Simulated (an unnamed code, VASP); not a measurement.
Al3B2W in VASP and in the unnamed code

File INCAR:

```
SYSTEM = Al3B2W
  ALGO = Normal
  EDIFF = 1E-7
  EDIFFG = -0.08
  ENCUT = 500
  GGA = PE
  GGA_COMPAT = .False.
  IBRION = 2
  ISIF = 3
  ISMEAR = 0
  LASPH = .True.
  LCHARG = .False.
  LREAL = .False.
  LWAVE = .False.
  NELM = 120
  NELMIN = 4
  NSW = 36
  PREC = Accurate
  SIGMA = 0.2
```

File KPOINTS:

```
k-points
0
Gamma
  4 4 4
  0 0 0
```

File POSCAR:

```
Al3B2W
1.0
    2.4213112000      1.3979446700      3.9653183800
   -2.4213112000      1.3979446700      3.9653183800
    0.0000000000     -2.7958893400      3.9653183800
Al B W
3 2 1
Direct
    0.5000000000      0.0000000000      0.5000000000
    0.0000000000      0.5000000000      0.5000000000
    0.5000000000      0.5000000000      0.0000000000
    0.1240085700      0.1240085700      0.1240085700
    0.8759914300      0.8759914300      0.8759914300
    0.5000000000      0.5000000000      0.5000000000
```

Input for the unnamed code:

```yaml
crystal:
  lattice:
    - [2.4213112, 1.39794467, 3.96531838]
    - [-2.4213112, 1.39794467, 3.96531838]
    - [0.0, -2.79588934, 3.96531838]
  atoms:
    - { symbol: Al, position: [0.5, 0.0, 0.5] }
    - { symbol: Al, position: [0.0, 0.5, 0.5] }
    - { symbol: Al, position: [0.5, 0.5, 0.0] }
    - { symbol: B, position: [0.12400857, 0.12400857, 0.12400857] }
    - { symbol: B, position: [0.87599143, 0.87599143, 0.87599143] }
    - { symbol: W, position: [0.5, 0.5, 0.5] }
basis:
  ecutwfc: 420
kpoints:
  mp_grid: { grid: [4, 4, 4] }
hamiltonian:
  xc: pbe
scf:
  occupations: { method: gaussian, width: 0.2 }
  lower_state_search: "off"
output:
  forces: true
  stress: true
  eigenvalues: true
relax:
  adjacent_minimum: "off"
  f_tol: 0.08
  max_steps: 16
  cell: { stress_tol: 0.8 }
```

Change from the starting cell: species swapped into the Er2Al3Ga type (R-3m, No. 166).

Alike in both runs: task relaxation of cell and atoms; functional PBE; k mesh 4 × 4 × 4; occupations gaussian, width 0.2 eV; no spin polarisation.

```csv
,VASP,unnamed code
version,VASP 6.6.1,unnamed code
potentials or method,"VASP PAW PBE potentials, release 64 (Al, B, W_sv)","scalar-relativistic, plane waves, PAW"
plane-wave cutoff (eV),500,420
valence electrons in the cell,29,29
```

The unnamed code gave:

- gap on the k mesh at the Fermi level, each at its own relaxed structure (eV): none
- relaxed volume (Å³/atom): 14.82
- relaxed length of the cell vector where the two differ most in proportion (Å): 5.046

Task: Estimate VASP's values.

Result: gap on the k mesh at the Fermi level, each at its own relaxed structure (eV): none; relaxed volume (Å³/atom): 14.89; relaxed length of the cell vector where the two differ most in proportion (Å): 5.062.

A gap of «none» marks a metal or a gap that the smearing closes.

The k mesh is coarse, so the values compare programs but aren't converged. Spin-orbit coupling is off throughout.

Run times:

|  | VASP | unnamed code |
| --- | --- | --- |
| wall time | not given | 12 s |
| run on | 1 core | 1 thread |
| processor | Intel Xeon Platinum 8259CL (Skylake/Cascade Lake) | Arm Neoverse V2 |
| launch command | `mpirun -np 1 vasp_std > vasp.out` | `dft run input.yaml --threads 1 --pin off --max-ram 2560MiB --backend cpu --events-out ev --progress --plain --runs-dir out` |

Each time is that of a single run on a host shared with other jobs, which can slow it. The unnamed code's time covers its whole relaxation, of 7 steps. The unnamed code was a development build. These times show the scale of the cost.
